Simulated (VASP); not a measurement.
# CaO (Fm-3m) in VASP: single point with HSE06

Aim: the single point of CaO with HSE06.

Program: VASP 6.6.1. These are calculated values, not measurements. Logs are shortened: lines on timing, memory, paths and dates and some standing lists are left out, and cuts for length are marked.

## (1) The cell of the first run

Symmetry: Fm-3m, No. 225, cubic system. The conventional cell has a = 4.795 Å, b = 4.795 Å, c = 4.795 Å, α = 90.00°, β = 90.00°, γ = 90.00°. Within 3.2 Å of Ca (site symmetry m-3m) lie 6 O at 2.40 Å. O (site symmetry m-3m) has 6 Ca at 2.40 Å within 3.2 Å.

## (2) Single point, HSE06

The input, POSCAR:

```
CaO
1.0
    0.0000000000      2.3975501144      2.3975501144
    2.3975501144      0.0000000000      2.3975501144
    2.3975501144      2.3975501144      0.0000000000
Ca O
1 1
Direct
    0.0000000000      0.0000000000      0.0000000000
    0.5000000000      0.5000000000      0.5000000000
```

The input, INCAR.step1:

```
  PREC = Accurate
  ENCUT = 520
  EDIFF = 1E-5
  ISMEAR = 0
  SIGMA = 0.01
  LREAL = F
  LASPH = T
  NELM = 100
  ALGO = Normal
  ISIF = 2
  LWAVE = T
  LCHARG = F
  NBANDS = 15
  GGA = PE
```

The input, INCAR.step2:

```
  PREC = Accurate
  ENCUT = 520
  EDIFF = 1E-6
  ISMEAR = 0
  SIGMA = 0.01
  LREAL = F
  LASPH = T
  NELM = 100
  ALGO = Normal
  ISIF = 2
  LWAVE = F
  LCHARG = F
  GGA = PE
  LHFCALC = T
  HFSCREEN = 0.2079
  PRECFOCK = Normal
  NBANDS = 15
  ISTART = 1
```

The input, KPOINTS:

```
Automatic mesh
0
Gamma
  6 6 6
```

Potentials or basis: VASP PAW PBE potentials, release 64 (Ca_sv, O).

On the command line:

```sh
cat potpaw_PBE.64/Ca_sv/POTCAR potpaw_PBE.64/O/POTCAR > POTCAR
cp INCAR.step1 INCAR
mpirun -np 1 vasp_std > vasp.out
cp INCAR.step2 INCAR
mpirun -np 1 vasp_std > vasp.out
```

OUTCAR:

```text
PREC = Accurate
   ENCUT = 520
   EDIFF = 1E-6
   ISMEAR = 0
   LREAL = F
   LASPH = T
   NELM = 100
   ISIF = 2
   GGA = PE
   LHFCALC = T
   HFSCREEN = 0.2079
   PRECFOCK = Normal
   ISTART = 1

 ion  position               nearest neighbor table
   1  0.000  0.000  0.000-   2 2.40   2 2.40   2 2.40   2 2.40   2 2.40   2 2.40
   2  0.500  0.500  0.500-   1 2.40   1 2.40   1 2.40   1 2.40   1 2.40   1 2.40

  LATTYP: Found a face centered cubic cell.
 ALAT       =     4.7951002288

  Lattice vectors:

 A1 = (   0.0000000000,   2.3975501144,   2.3975501144)
 A2 = (   2.3975501144,   0.0000000000,   2.3975501144)
 A3 = (   2.3975501144,   2.3975501144,   0.0000000000)

Analysis of symmetry for initial positions (statically):
=====================================================================
 Subroutine PRICEL returns:
 Original cell was already a primitive cell.

 Routine SETGRP: Setting up the symmetry group for a
 face centered cubic supercell.

 Subroutine GETGRP returns: Found 48 space group operations
 (whereof 48 operations were pure point group operations)
 out of a pool of 48 trial point group operations.

The static configuration has the point symmetry O_h .

Analysis of symmetry for dynamics (positions and initial velocities):
=====================================================================
 Subroutine PRICEL returns:
 Original cell was already a primitive cell.

 Routine SETGRP: Setting up the symmetry group for a
 face centered cubic supercell.

 Subroutine GETGRP returns: Found 48 space group operations
 (whereof 48 operations were pure point group operations)
 out of a pool of 48 trial point group operations.

The dynamic configuration has the point symmetry O_h .

 Subroutine INISYM returns: Found 48 space group operations
 (whereof 48 operations are pure point group operations),
 and found     1 'primitive' translations

----------------------------------------------------------------------------------------

                                     Primitive cell

  volume of cell :      27.5634

  direct lattice vectors                    reciprocal lattice vectors
     0.000000000  2.397550114  2.397550114    -0.208546214  0.208546214  0.208546214
     2.397550114  0.000000000  2.397550114     0.208546214 -0.208546214  0.208546214
     2.397550114  2.397550114  0.000000000     0.208546214  0.208546214 -0.208546214

  length of vectors
     3.390647888  3.390647888  3.390647888     0.361212639  0.361212639  0.361212639

  position of ions in fractional coordinates (direct lattice)
     0.000000000  0.000000000  0.000000000
     0.500000000  0.500000000  0.500000000

  ion indices of the primitive-cell ions
   primitive index   ion index
                 1           1
                 2           2

----------------------------------------------------------------------------------------

 KPOINTS: Automatic mesh

Automatic generation of k-mesh.
 Grid dimensions read from file:
 generate k-points for:    6    6    6

 Generating k-lattice:

  Cartesian coordinates                     Fractional coordinates (reciprocal lattice)
    -0.034757702  0.034757702  0.034757702     0.166666667  0.000000000  0.000000000
     0.034757702 -0.034757702  0.034757702     0.000000000  0.166666667  0.000000000
     0.034757702  0.034757702 -0.034757702     0.000000000  0.000000000  0.166666667

  Length of vectors
     0.060202106  0.060202106  0.060202106

  Shift w.r.t. Gamma in fractional coordinates (k-lattice)
     0.000000000  0.000000000  0.000000000

 Subroutine IBZKPT returns following result:
 ===========================================

 Found     16 irreducible k-points:

 Following reciprocal coordinates:
            Coordinates               Weight
  0.000000  0.000000  0.000000      1.000000
  0.166667  0.000000  0.000000      8.000000
  0.333333  0.000000  0.000000      8.000000
  0.500000  0.000000  0.000000      4.000000
  0.166667  0.166667  0.000000      6.000000
  0.333333  0.166667  0.000000     24.000000
[... 8 lines left out ...]
 -0.333333  0.333333  0.166667     24.000000
 -0.333333  0.500000  0.166667     12.000000
   k-points           NKPTS =     16   k-points in BZ     NKDIM =    216   number of bands    NBANDS=     15
   number of dos      NEDOS =    301   number of ions     NIONS =      2
   total plane-waves  NPLWV =  21952
   dimension x,y,z NGX =    28 NGY =   28 NGZ =   28
   dimension x,y,z NGXF=    56 NGYF=   56 NGZF=   56
   ions per type =               1   1
   NGX,Y,Z   is equivalent  to a cutoff of  13.73, 13.73, 13.73 a.u.
   NGXF,Y,Z  is equivalent  to a cutoff of  27.46, 27.46, 27.46 a.u.
 SYSTEM =  unknown system
   PREC   = accura    normal or accurate (medium, high low for compatibility)
   ISTART =      1    job   : 0-new  1-cont  2-samecut
   ICHARG =      0    charge: 1-file 2-atom 10-const
   ISPIN  =      1    spin polarized calculation?
   LNONCOLLINEAR =      F non collinear calculations
   LSORBIT =      F    spin-orbit coupling
   LASPH  =      T    aspherical Exc in radial PAW
   ENCUT  =  520.0 eV  38.22 Ry    6.18 a.u.   6.30  6.30  6.30*2*pi/ulx,y,z
   NELM   =    100;   NELMIN=  2; NELMDL=  0     # of ELM steps
   EDIFF  = 0.1E-05   stopping-criterion for ELM
   LREAL  =      F    real-space projection
   EDIFFG = 0.1E-04   stopping-criterion for IOM
   NSW    =      0    number of steps for IOM
   IBRION =     -1    ionic relax: 0-MD 1-quasi-New 2-CG
   NFREE  =      0    steps in history (QN), initial steepest desc. (CG)
   ISIF   =      2    stress and relaxation
   ISYM   =      3    0-nonsym 1-usesym 2-fastsym
   POTIM  = 0.5000    time-step for ionic-motion
   TEBEG  =    0.0;   TEEND  =   0.0 temperature during run
   PSTRESS=    0.0 pullay stress
   NELECT =      16.0000    total number of electrons
   NUPDOWN=      -1.0000    fix difference up-down
   EMIN   =  10.00;   EMAX   =-10.00  energy-range for DOS
   EFERMI =   0.00;   METHOD = LEGACY
   ISMEAR =     0;   SIGMA  =   0.01  broadening in eV -4-tet -1-fermi 0-gaus
   EFERMI_NEDOS =   21; number of points for ismear=-14 and -15
   IALGO  =     38    algorithm
   IMIX   =      1    mixing-type and parameters
     AMIX     =   0.40;   BMIX     =  1.00
     AMIX_MAG =   1.60;   BMIX_MAG =  1.00
  volume/ion in A,a.u.               =      13.78        93.00
  Fermi-wavevector in a.u.,A,eV,Ry     =   1.365643  2.580691 25.374598  1.864980
  Thomas-Fermi vector in A             =   2.491853
   LORBIT       =      0    0 simple, 1 ext, 2 COOP (PROOUT), +10 PAW based schemes
   GGA     = PE    functional components
   LHFCALC =     T    Hartree Fock is set to
   PRECFOCK=normal    Normal, Fast or Accurate (Low or Medium for compatibility)
   ENCUT4O =  -1.0   cutoff for four orbital integrals eV
   NKREDX  =     1    reduce k-point grid by
   NKREDY  =     1    reduce k-point grid by
   NKREDZ  =     1    reduce k-point grid by
   AEXX    =    0.2500 exact exchange contribution
   HFSCREEN=    0.2079 screening length (either q_TF or 0.3 A-1)
   HFSCREENC=   0.2079 screening length for correlation (either q_TF or 0.3 A-1)
   ENCUTFOCK=  -1.0 apply spherical cutoff to Coloumb kernel
   IVDW    =     0    specifies the selected vdW correction
   LEPSILON=     F    determine dielectric tensor
   LRPA    =     F    only Hartree local field effects (RPA)
 non-spin polarized calculation
 Gauss-broadening in eV      SIGMA  =   0.01
  energy-cutoff  :      520.00
  volume of cell :       27.56
 maximum number of plane-waves:       754
 NGX is ok and might be reduce to    28

 number of electron      15.9999997 magnetization

 Free energy of the ion-electron system (eV)
  ---------------------------------------------------
  ext. energy  EPLUGINS =         0.00000000
  ---------------------------------------------------
  free energy    TOTEN  =       -14.87742935 eV

  energy without entropy =      -14.87742935  energy(sigma->0) =      -14.87742935

 E-fermi :   1.4916     XC(G=0):  -8.6431

 val. band max:        1.3288115699   @ k =   0.0000   0.0000   0.0000
 cond. band min:       6.6234357611   @ k =   0.5000   0.5000   0.0000
 fundamental gap:      5.2946241912
 Fermi energy:         1.4915852199

 k-point     1 :       0.0000    0.0000    0.0000
  band No.  band energies     occupation
      1     -38.8293      2.00000
      2     -18.1136      2.00000
      3     -18.1136      2.00000
      4     -18.1136      2.00000
      5     -15.7250      2.00000
      6       1.3288      2.00000
      7       1.3288      2.00000
      8       1.3288      2.00000
      9       7.6123      0.00000
     10       9.5354      0.00000
     11       9.5354      0.00000
     12       9.5354      0.00000
     13      11.1767      0.00000
     14      11.1767      0.00000
     15      18.0551      0.00000

 k-point     2 :       0.1667    0.0000    0.0000
  band No.  band energies     occupation
      1     -38.8020      2.00000
      2     -18.5509      2.00000
      3     -18.1265      2.00000
      4     -18.1265      2.00000
      5     -15.2614      2.00000
      6       0.4362      2.00000
      7       0.9650      2.00000
      8       0.9650      2.00000
      9       8.7723      0.00000
     10       9.4571      0.00000
     11      10.0461      0.00000
     12      10.0461      0.00000
     13      11.8629      0.00000
     14      11.8629      0.00000
     15      19.1593      0.00000
[... 221 lines left out ...]
      3     -18.4669      2.00000
      4     -18.3250      2.00000
      5     -14.7887      2.00000
      6      -0.5262      2.00000
      7       0.1528      2.00000
      8       0.2441      2.00000
      9       9.7699      0.00000
     10       9.8012      0.00000
     11      12.2360      0.00000
     12      12.8002      0.00000
     13      13.8529      0.00000
     14      16.4473      0.00000
     15      17.2347      0.00000

 k-point    16 :      -0.3333    0.5000    0.1667
  band No.  band energies     occupation
      1     -38.6860      2.00000
      2     -18.6647      2.00000
      3     -18.5771      2.00000
      4     -18.4622      2.00000
      5     -15.0837      2.00000
      6       0.0029      2.00000
      7       0.1661      2.00000
      8       0.4625      2.00000
      9       8.1142      0.00000
     10      11.0638      0.00000
     11      11.8830      0.00000
     12      13.3196      0.00000
     13      13.4067      0.00000
     14      16.4811      0.00000
     15      17.0066      0.00000

------------------------ aborting loop because EDIFF is reached ----------------------------------------

  FORCE on cell =-STRESS in cart. coord.  units (eV):
  Direction    XX          YY          ZZ          XY          YZ          ZX
  --------------------------------------------------------------------------------------
  -------------------------------------------------------------------------------------
  Total        0.1649167      0.1649167      0.1649167      0.0000000      0.0000000      0.0000000
  in kB        9.5861066      9.5861066      9.5861066      0.0000000      0.0000000      0.0000000
  external PRESSURE =       9.5861066 kB  Pullay stress =       0.0000000 kB

 VOLUME and BASIS-vectors are now :
 -----------------------------------------------------------------------------
  energy-cutoff  :      520.00
  volume of cell :       27.56
      direct lattice vectors                 reciprocal lattice vectors
     0.000000000  2.397550114  2.397550114    -0.208546214  0.208546214  0.208546214
     2.397550114  0.000000000  2.397550114     0.208546214 -0.208546214  0.208546214
     2.397550114  2.397550114  0.000000000     0.208546214  0.208546214 -0.208546214

 POSITION                                       TOTAL-FORCE (eV/Angst)
 -----------------------------------------------------------------------------------
      0.00000      0.00000      0.00000         0.000000      0.000000     -0.000000
      2.39755      2.39755      2.39755        -0.000000     -0.000000      0.000000
 -----------------------------------------------------------------------------------
    total drift:                                0.000000      0.000000      0.000000

  FREE ENERGIE OF THE ION-ELECTRON SYSTEM (eV)
  ---------------------------------------------------
  free  energy   TOTEN  =       -14.8774293541 eV

  energy  without entropy=      -14.8774293541  energy(sigma->0) =      -14.87742935
```

Wall time 34 min (1 thread of Oxide Virtual Turin-like, shared host); peak memory 0.23 GiB.

Results:

```
Free energy            : -14.8774 eV
Pressure               : 1.0 GPa
Band gap on the k mesh : 5.29 eV (least direct gap 5.72 eV)
```

Caveat: the PAW data sets were made with another functional, which shifts forces and pressure a little.
